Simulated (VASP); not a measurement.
Set up this calculation in VASP 6.6.1, as the native input.

```yaml
Task: single point
Functional: PBE
Potentials_or_basis: VASP PAW PBE potentials, release 64 (Cd, Cu, O)
Cutoff: 520 eV
k_mesh: 12 × 12 × 4
Occupations: gaussian, width 0.1 eV
Spin: no spin polarisation
Dipole_correction: no
Further_INCAR_settings: ALGO = Normal; EDIFF = 1e-06; NBANDS = 34
```

The structure of Cd2Cu2O lies in POSCAR:

```
Cd2Cu2O
1.0
    3.1742368803      0.0000000000      0.0000000000
   -1.5871184401      2.7489697760      0.0000000000
    0.0000000000      0.0000000000      8.7044887103
Cd Cu O
2 2 1
Direct
    0.3333333333      0.6666666667      0.1711617176
    0.6666666667      0.3333333333      0.8288382824
    0.6666666667      0.3333333333      0.4038809183
    0.3333333333      0.6666666667      0.5961190817
    0.0000000000      0.0000000000      0.0000000000
```

The input as run:

INCAR

```
SYSTEM = Cd2Cu2O
ALGO = Normal ; EDIFF = 1E-6
ENCUT = 520 ; GGA = PE
ISIF = 2 ; ISMEAR = 0
LASPH = .True. ; LCHARG = .False.
LREAL = .False. ; LWAVE = .False.
NBANDS = 34 ; NELM = 100
PREC = Accurate ; SIGMA = 0.1
```

KPOINTS

```
k-points
0
Gamma
  12 12 4
  0 0 0
```

Potentials or basis: VASP PAW PBE potentials, release 64 (Cd, Cu, O).

Command:

```sh
$ cat potpaw_PBE.64/Cd/POTCAR potpaw_PBE.64/Cu/POTCAR potpaw_PBE.64/O/POTCAR > POTCAR
$ mpirun -np 1 vasp_std > vasp.out
```

Results of the run:

```yaml
Pressure: 0.9 GPa
Largest_force: 0.065 eV/Å
Band_gap_on_the_k_mesh: zero (bands 26 and 27 overlap by 2.32 eV)
```

Wall time 63 s on 1 thread of Intel(R) Xeon(R) 6975P-C (Granite Rapids), with other jobs on the host, peak memory 0.3 GiB.
